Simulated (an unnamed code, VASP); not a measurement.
MgSe in VASP and in the unnamed code

The input INCAR:

```
SYSTEM = MgSe
ALGO = Normal
EDIFF = 1E-6
ENCUT = 600
GGA = PS
GGA_COMPAT = .FALSE.
ISIF = 2
ISMEAR = 0
LASPH = .TRUE.
LCHARG = .FALSE.
LREAL = .FALSE.
LWAVE = .FALSE.
NBANDS = 11
NELM = 120
PREC = Accurate
SIGMA = 0.05
```

The input KPOINTS:

```
k-points
0
G
  8 8 8
  0 0 0
```

The input POSCAR:

```
MgSe
1.0
    0.0000000000      2.7936375000      2.6573625000
    2.7936375000      0.0000000000      2.6573625000
    2.7936375000      2.7936375000      0.0000000000
Mg Se
1 1
Direct
    0.0000000000      0.0000000000      0.0000000000
    0.5000000000      0.5000000000      0.5000000000
```

Input for the unnamed code:

```yaml
crystal:
  lattice:
    - [0.0, 2.7936375, 2.6573625]
    - [2.7936375, 0.0, 2.6573625]
    - [2.7936375, 2.7936375, 0.0]
  atoms:
    - { symbol: Mg, position: [0.0, 0.0, 0.0] }
    - { symbol: Se, position: [0.5, 0.5, 0.5] }
basis:
  ecutwfc: 420
kpoints:
  mp_grid: { grid: [8, 8, 8] }
hamiltonian:
  xc: pbesol
scf:
  occupations: { method: gaussian, width: 0.05 }
output:
  forces: true
  stress: true
  eigenvalues: true
```

Change from the starting cell: strain +0.025 along x and y, -0.025 along z, atoms carried along.

Alike in both runs: task single point; functional PBEsol; k mesh 8 × 8 × 8; occupations gaussian, width 0.05 eV; no spin polarisation.

|  | VASP | unnamed code |
| --- | --- | --- |
| version | VASP 6.6.1 | unnamed code |
| potentials or method | VASP PAW PBE potentials, release 64 (Mg, Se), cutoff 600 eV | scalar-relativistic, plane waves, PAW |
| valence electrons in the cell | 8 | 26 |

|  | VASP | unnamed code | unnamed code less VASP |
| --- | --- | --- | --- |
| gap on the k mesh at the Fermi level (eV) | 1.52 | 1.54 | +0.014 |
| least direct gap on the mesh (eV) | 2.26 | 2.26 | 0.000 |
| pressure (GPa) | -1.3 | -1.2 | +0.06 |
| traceless stress, the component that is largest in VASP (GPa) | 2.93 | 2.93 | -0.006 |

VASP's potentials were made for PBE, not for PBEsol. VASP's potentials hold 8 valence electrons a cell and the unnamed code's 26, so a difference there can come from the potentials and not from the codes.

Cost of the runs:

- unnamed code: 1.7 s of wall time on 1 thread (processor not recorded), started by `dft run input.yaml --threads 1 --pin off --max-ram 1228MiB --backend cpu --events-out ev --progress --plain --runs-dir out`.

Each time is that of a single run on a shared host, so it is rough. A time includes anything else that the run computed. The unnamed code was a development build.
